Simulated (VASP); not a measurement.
Runs of VASP 6.6.1 on KBr. The structure is that of space group Fm-3m (No. 225), or close to it. The cells are those of the table. 

```tsv
task	cell	cutoff (eV)	gap on the mesh (eV)	pressure (GPa)
electric field gradients	a = 4.562 Å, angles 60.0°, 2 atoms	400	4.62	2.1
single point	a = 4.748 Å, angles 60.0°, 2 atoms	500	4.30	0.0
single point	a = 4.562 Å, angles 60.0°, 2 atoms	500	4.62	2.1
single point	a = 4.609 Å, angles 60.0°, 2 atoms	500	4.54	(a)
```

Alike in all rows: level PBE; potentials or basis VASP PAW PBE potentials, release 64 (K_sv, Br); no spin polarisation; k mesh 6 × 6 × 6; smearing fermi-dirac 0.01 eV.

Problem. Fill in the values left out.

Solution. (a) 1.4.

A k mesh can miss the band edges, and the runs leave out spin-orbit coupling on Br.

Run times: 4 timed runs behind this (inputs of 2 atoms) needed 19 to 29 s of wall time each, on one MPI rank of AMD EPYC 7R13 (Zen 3). Launch command: `mpirun -np 1 vasp_std > vasp.out`. The hosts were shared with other jobs.
